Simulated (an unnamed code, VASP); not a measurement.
**Two plane-wave programs on SiGe**

```
Si Ge
1.0
     3.72500    0.00000    0.00000
    -1.86250    3.22594    0.00000
     0.00000    0.00000   28.00000
Si Ge
1 1
Direct
  0.33333 0.66667 0.50255
  0.66667 0.33333 0.49745
```

Alike in both runs: task single point; functional PBE; dispersion D3(BJ); k mesh 12 × 12 × 1; occupations gaussian, width 0.1 eV; no spin polarisation.

|  | VASP | unnamed code |
| --- | --- | --- |
| version | VASP 6.6.1 | unnamed code |
| potentials or method | VASP PAW PBE potentials, release 64 (Si, Ge_d) | scalar-relativistic, plane waves, PAW |
| plane-wave cutoff (eV) | 410 | 420 |
| valence electrons in the cell | 18 | 18 |

VASP gave:

* gap on the k mesh at the Fermi level (eV): 0.06
* least direct gap on the mesh (eV): 0.06
* rms of the force components (eV/Å): 0.227

Which values does the unnamed code return?

gap on the k mesh at the Fermi level (eV): 0.06; least direct gap on the mesh (eV): 0.06; rms of the force components (eV/Å): 0.231.

Atom by atom the forces differ by 0.004 eV/Å (rms over components).

How long it took:

|  | VASP | unnamed code |
| --- | --- | --- |
| wall time | not given | 8.3 s |
| run on | 1 core | 1 thread |
| processor | AMD EPYC (Zen 3) | Arm Neoverse V1 |
| launch command | `mpirun -np 1 vasp_std > vasp.out` | `dft run input.yaml --threads 1 --pin off --max-ram 3072MiB --backend cpu --events-out ev --progress --plain --runs-dir out` |

Each time is that of a single run on a host shared with other jobs, which can slow it. A run may also have computed things that aren't shown. The unnamed code was a development build.
